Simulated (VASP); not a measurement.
# YbSb3 (Fm-3m) in VASP: further runs

Runs on YbSb3. Level: PBE. Tasks: single point, relaxation of cell and atoms.

All numbers are computed with VASP 6.6.1; they aren't measurements. Logs are shortened: lines on timing, memory, paths and dates and some standing lists are left out, and cuts for length are marked.

**1. The cell of the first run**

The structure is cubic, space group Fm-3m (No. 225). Conventional cell: a = 7.672 Å, b = 7.672 Å, c = 7.672 Å, α = 90.00°, β = 90.00°, γ = 90.00°. Yb (site symmetry m-3m) has 14 Sb at 3.32 to 3.84 Å within 4.4 Å. Within 4.4 Å of Sb (site symmetry -43m) lie 4 Yb at 3.32 Å and 10 Sb at 3.32 to 3.84 Å. Sb (site symmetry m-3m) has 8 Sb at 3.32 Å and 6 Yb at 3.84 Å within 4.4 Å.

**2. Single point, PBE**

INCAR

```
SYSTEM = YbSb3
ALGO     = Normal         ! electronic algorithm
EDIFF    = 1E-6           ! SCF threshold, eV
ENCUT    = 520            ! plane-wave cutoff, eV
GGA      = PE             ! functional
ISIF     = 2              ! what is computed and relaxed
ISMEAR   = 0              ! smearing method
LASPH    = .TRUE.         ! aspherical terms in the spheres
LCHARG   = .FALSE.        ! write CHGCAR
LREAL    = .FALSE.        ! projectors in reciprocal space
LWAVE    = .FALSE.        ! write WAVECAR
NBANDS   = 28             ! bands
NELM     = 100            ! most SCF steps
PREC     = Accurate       ! precision mode
SIGMA    = 0.1            ! smearing width, eV
```

KPOINTS

```
k-points
0
G
  10 10 10
  0 0 0
```

POSCAR

```
YbSb3
1.0
    0.0000000000      3.8361797110      3.8361797110
    3.8361797110      0.0000000000      3.8361797110
    3.8361797110      3.8361797110      0.0000000000
Yb Sb
1 3
Direct
    0.5000000000      0.5000000000      0.5000000000
    0.2500000000      0.2500000000      0.2500000000
    0.7500000000      0.7500000000      0.7500000000
    0.0000000000      0.0000000000      0.0000000000
```

Potentials or basis: VASP PAW PBE potentials, release 64 (Yb, Sb).

Run with:

```sh
$ cat potpaw_PBE.64/Yb/POTCAR potpaw_PBE.64/Sb/POTCAR > POTCAR
$ mpirun -np 1 vasp_std > vasp.out
```

OUTCAR:

```text
SYSTEM = YbSb3
   EDIFF = 1E-6
   ENCUT = 520
   GGA = PE
   ISIF = 2
   ISMEAR = 0
   LASPH = .TRUE.
   LREAL = .FALSE.
   NELM = 100
   PREC = Accurate

 ion  position               nearest neighbor table
   1  0.500  0.500  0.500-   2 3.32   2 3.32   2 3.32   2 3.32   3 3.32   3 3.32   3 3.32   3 3.32

   2  0.250  0.250  0.250-   4 3.32   4 3.32   4 3.32   1 3.32   4 3.32   1 3.32   1 3.32   1 3.32

   3  0.750  0.750  0.750-   1 3.32   1 3.32   1 3.32   1 3.32   4 3.32   4 3.32   4 3.32   4 3.32

   4  0.000  0.000  0.000-   3 3.32   3 3.32   3 3.32   2 3.32   3 3.32   2 3.32   2 3.32   2 3.32

  LATTYP: Found a face centered cubic cell.
 ALAT       =     7.6723594220

  Lattice vectors:

 A1 = (   0.0000000000,   3.8361797110,   3.8361797110)
 A2 = (   3.8361797110,   0.0000000000,   3.8361797110)
 A3 = (   3.8361797110,   3.8361797110,   0.0000000000)

Analysis of symmetry for initial positions (statically):
=====================================================================
 Subroutine PRICEL returns:
 Original cell was already a primitive cell.

 Routine SETGRP: Setting up the symmetry group for a
 face centered cubic supercell.

 Subroutine GETGRP returns: Found 48 space group operations
 (whereof 48 operations were pure point group operations)
 out of a pool of 48 trial point group operations.

The static configuration has the point symmetry O_h .

Analysis of symmetry for dynamics (positions and initial velocities):
=====================================================================
 Subroutine PRICEL returns:
 Original cell was already a primitive cell.

 Routine SETGRP: Setting up the symmetry group for a
 face centered cubic supercell.

 Subroutine GETGRP returns: Found 48 space group operations
 (whereof 48 operations were pure point group operations)
 out of a pool of 48 trial point group operations.

The dynamic configuration has the point symmetry O_h .

 Subroutine INISYM returns: Found 48 space group operations
 (whereof 48 operations are pure point group operations),
 and found     1 'primitive' translations

----------------------------------------------------------------------------------------

                                     Primitive cell

  volume of cell :     112.9085

  direct lattice vectors                    reciprocal lattice vectors
     0.000000000  3.836179711  3.836179711    -0.130338002  0.130338002  0.130338002
     3.836179711  0.000000000  3.836179711     0.130338002 -0.130338002  0.130338002
     3.836179711  3.836179711  0.000000000     0.130338002  0.130338002 -0.130338002

  length of vectors
     5.425177375  5.425177375  5.425177375     0.225752042  0.225752042  0.225752042

  position of ions in fractional coordinates (direct lattice)
     0.500000000  0.500000000  0.500000000
     0.250000000  0.250000000  0.250000000
     0.750000000  0.750000000  0.750000000
     0.000000000  0.000000000  0.000000000

  ion indices of the primitive-cell ions
   primitive index   ion index
                 1           1
                 2           2
                 3           3
                 4           4

----------------------------------------------------------------------------------------

 KPOINTS: k-points

Automatic generation of k-mesh.
 Grid dimensions read from file:
 generate k-points for:   10   10   10

 Generating k-lattice:

  Cartesian coordinates                     Fractional coordinates (reciprocal lattice)
    -0.013033800  0.013033800  0.013033800     0.100000000  0.000000000  0.000000000
     0.013033800 -0.013033800  0.013033800     0.000000000  0.100000000  0.000000000
     0.013033800  0.013033800 -0.013033800     0.000000000  0.000000000  0.100000000

  Length of vectors
     0.022575204  0.022575204  0.022575204

  Shift w.r.t. Gamma in fractional coordinates (k-lattice)
     0.000000000  0.000000000  0.000000000

 Subroutine IBZKPT returns following result:
 ===========================================

 Found     47 irreducible k-points:

 Following reciprocal coordinates:
            Coordinates               Weight
  0.000000  0.000000  0.000000      1.000000
  0.100000  0.000000  0.000000      8.000000
  0.200000  0.000000  0.000000      8.000000
  0.300000  0.000000  0.000000      8.000000
  0.400000  0.000000  0.000000      8.000000
  0.500000  0.000000  0.000000      4.000000
[... 16 lines left out ...]
  0.300000  0.300000  0.000000      6.000000
  0.400000  0.300000  0.000000     24.000000
 [... further k-points ...]
   k-points           NKPTS =     47   k-points in BZ     NKDIM =     47   number of bands    NBANDS=     28
   number of dos      NEDOS =    301   number of ions     NIONS =      4
   total plane-waves  NPLWV =  64000
   dimension x,y,z NGX =    40 NGY =   40 NGZ =   40
   dimension x,y,z NGXF=    80 NGYF=   80 NGZF=   80
   ions per type =               1   3
   NGX,Y,Z   is equivalent  to a cutoff of  12.26, 12.26, 12.26 a.u.
   NGXF,Y,Z  is equivalent  to a cutoff of  24.51, 24.51, 24.51 a.u.
 SYSTEM =  YbSb3
   PREC   = accura    normal or accurate (medium, high low for compatibility)
   ISTART =      0    job   : 0-new  1-cont  2-samecut
   ICHARG =      2    charge: 1-file 2-atom 10-const
   ISPIN  =      1    spin polarized calculation?
   LNONCOLLINEAR =      F non collinear calculations
   LSORBIT =      F    spin-orbit coupling
   LASPH  =      T    aspherical Exc in radial PAW
   ENCUT  =  520.0 eV  38.22 Ry    6.18 a.u.  10.09 10.09 10.09*2*pi/ulx,y,z
   NELM   =    100;   NELMIN=  2; NELMDL= -5     # of ELM steps
   EDIFF  = 0.1E-05   stopping-criterion for ELM
   LREAL  =      F    real-space projection
   EDIFFG = 0.1E-04   stopping-criterion for IOM
   NSW    =      0    number of steps for IOM
   IBRION =     -1    ionic relax: 0-MD 1-quasi-New 2-CG
   NFREE  =      0    steps in history (QN), initial steepest desc. (CG)
   ISIF   =      2    stress and relaxation
   ISYM   =      2    0-nonsym 1-usesym 2-fastsym
   POTIM  = 0.5000    time-step for ionic-motion
   TEBEG  =    0.0;   TEEND  =   0.0 temperature during run
   PSTRESS=    0.0 pullay stress
   NELECT =      39.0000    total number of electrons
   NUPDOWN=      -1.0000    fix difference up-down
   EMIN   =  10.00;   EMAX   =-10.00  energy-range for DOS
   EFERMI =   0.00;   METHOD = LEGACY
   ISMEAR =     0;   SIGMA  =   0.10  broadening in eV -4-tet -1-fermi 0-gaus
   EFERMI_NEDOS =   21; number of points for ismear=-14 and -15
   IALGO  =     38    algorithm
   IMIX   =      4    mixing-type and parameters
     AMIX     =   0.40;   BMIX     =  1.00
     AMIX_MAG =   1.60;   BMIX_MAG =  1.00
  volume/ion in A,a.u.               =      28.23       190.49
  Fermi-wavevector in a.u.,A,eV,Ry     =   1.148649  2.170632 17.951459  1.319395
  Thomas-Fermi vector in A             =   2.285323
   LORBIT       =      0    0 simple, 1 ext, 2 COOP (PROOUT), +10 PAW based schemes
   GGA     = PE    functional components
   LHFCALC =     F    Hartree Fock is set to
   AEXX    =    0.0000 exact exchange contribution
   IVDW    =     0    specifies the selected vdW correction
   LEPSILON=     F    determine dielectric tensor
   LRPA    =     F    only Hartree local field effects (RPA)
 non-spin polarized calculation
 Gauss-broadening in eV      SIGMA  =   0.10
  energy-cutoff  :      520.00
  volume of cell :      112.91
 maximum number of plane-waves:      3071
   NGX = 21   NGY = 21   NGZ = 21

 number of electron      38.9999985 magnetization

 Free energy of the ion-electron system (eV)
  ---------------------------------------------------
  ext. energy  EPLUGINS =         0.00000000
  ---------------------------------------------------
  free energy    TOTEN  =       -16.76358154 eV

  energy without entropy =      -16.74488342  energy(sigma->0) =      -16.75423248

 E-fermi :   6.5916     XC(G=0): -10.1256

 val. band max:        6.5626649342   @ k =   0.5000   0.3000   0.1000
 cond. band min:       6.5926047391   @ k =  -0.4000   0.4000   0.1000
 fundamental gap:      0.0299398050
 Fermi energy:         6.5916077260

 k-point     1 :       0.0000    0.0000    0.0000
  band No.  band energies     occupation
      1     -45.1401      2.00000
      2     -17.4946      2.00000
      3     -17.4946      2.00000
      4     -17.4946      2.00000
      5      -5.2980      2.00000
      6      -1.1432      2.00000
[... 20 lines left out ...]
     27      12.5440      0.00000
     28      12.5440      0.00000

 k-point     2 :       0.1000    0.0000    0.0000
  band No.  band energies     occupation
      1     -45.1401      2.00000
      2     -17.4956      2.00000
      3     -17.4947      2.00000
      4     -17.4947      2.00000
      5      -5.2255      2.00000
      6      -1.2503      2.00000
[... 20 lines left out ...]
     27      12.5018      0.00000
     28      12.5038      0.00000

 k-point     3 :       0.2000    0.0000    0.0000
  band No.  band energies     occupation
      1     -45.1401      2.00000
      2     -17.4983      2.00000
      3     -17.4951      2.00000
      4     -17.4951      2.00000
      5      -5.0122      2.00000
      6      -1.5706      2.00000
[... 20 lines left out ...]
     27      12.4018      0.00000
     28      12.4018      0.00000

 k-point     4 :       0.3000    0.0000    0.0000
  band No.  band energies     occupation
      1     -45.1401      2.00000
      2     -17.5016      2.00000
      3     -17.4955      2.00000
      4     -17.4955      2.00000
      5      -4.6735      2.00000
      6      -2.1007      2.00000
[... 578 lines left out ...]
     27      11.6611      0.00000
     28      11.7812      0.00000

 k-point    23 :       0.3000    0.3000    0.0000
  band No.  band energies     occupation
      1     -45.1401      2.00000
      2     -17.5016      2.00000
      3     -17.4969      2.00000
      4     -17.4969      2.00000
      5      -4.4613      2.00000
      6      -1.8731      2.00000
[... 20 lines left out ...]
     27      12.1574      0.00000
     28      12.6798      0.00000

 k-point    24 :       0.4000    0.3000    0.0000
  band No.  band energies     occupation
      1     -45.1401      2.00000
      2     -17.5031      2.00000
      3     -17.4976      2.00000
      4     -17.4973      2.00000
      5      -4.1404      2.00000
      6      -2.1071      2.00000
[... 20 lines left out ...]
     27      12.0035      0.00000
     28      12.0808      0.00000

 [... further k-points ...]
[... 5 lines left out ...]
  --------------------------------------------------------------------------------------
  -------------------------------------------------------------------------------------
  Total        0.2060262      0.2060262      0.2060262      0.0000000      0.0000000     -0.0000000
  in kB        2.9235202      2.9235202      2.9235202      0.0000000      0.0000000     -0.0000000
  external PRESSURE =       2.9235202 kB  Pullay stress =       0.0000000 kB

 VOLUME and BASIS-vectors are now :
 -----------------------------------------------------------------------------
  energy-cutoff  :      520.00
  volume of cell :      112.91
      direct lattice vectors                 reciprocal lattice vectors
     0.000000000  3.836179711  3.836179711    -0.130338002  0.130338002  0.130338002
     3.836179711  0.000000000  3.836179711     0.130338002 -0.130338002  0.130338002
     3.836179711  3.836179711  0.000000000     0.130338002  0.130338002 -0.130338002

 POSITION                                       TOTAL-FORCE (eV/Angst)
 -----------------------------------------------------------------------------------
      3.83618      3.83618      3.83618         0.000000     -0.000000      0.000000
      1.91809      1.91809      1.91809        -0.000000      0.000000     -0.000000
      5.75427      5.75427      5.75427        -0.000000     -0.000000      0.000000
      0.00000      0.00000      0.00000         0.000000     -0.000000     -0.000000
 -----------------------------------------------------------------------------------
    total drift:                               -0.000000     -0.000000      0.000000

  FREE ENERGIE OF THE ION-ELECTRON SYSTEM (eV)
  ---------------------------------------------------
  free  energy   TOTEN  =       -16.7635815408 eV

  energy  without entropy=      -16.7448834174  energy(sigma->0) =      -16.75423248
```

Run time: 7 min. Hardware: 1 thread of Intel Xeon Platinum 8259CL at 2.50GHz (Skylake/Cascade Lake), shared host; peak memory 0.34 GiB.

What came out:

```
Free energy : -16.7636 eV
Pressure    : 0.3 GPa
```

Levels at points of the mesh, in eV from the Fermi level:
| k point | band 16 | band 17 | band 18 | band 19 | band 20 | band 21 | band 22 | band 23 | band 24 | band 25 |
| --- | --- | --- | --- | --- | --- | --- | --- | --- | --- | --- |
| (0.00, 0.00, 0.00) | -0.39 | -0.37 | -0.34 | -0.34 | -0.34 | 0.95 | 0.95 | 0.95 | 1.34 | 1.34 |
| (0.50, 0.00, 0.00) | -0.39 | -0.37 | -0.34 | -0.34 | 0.36 | 0.58 | 0.58 | 1.89 | 4.05 | 4.40 |
| (0.50, 0.50, 0.00) | -0.38 | -0.38 | 0.08 | 0.08 | 0.31 | 1.72 | 2.21 | 2.21 | 2.27 | 2.48 |

Caveat: spin-orbit coupling is left out, which moves the levels of the heavy elements; without U or exact exchange the f levels are misplaced, which can close gaps and shift moments and volumes.

(Continued in part 2 of 2.)
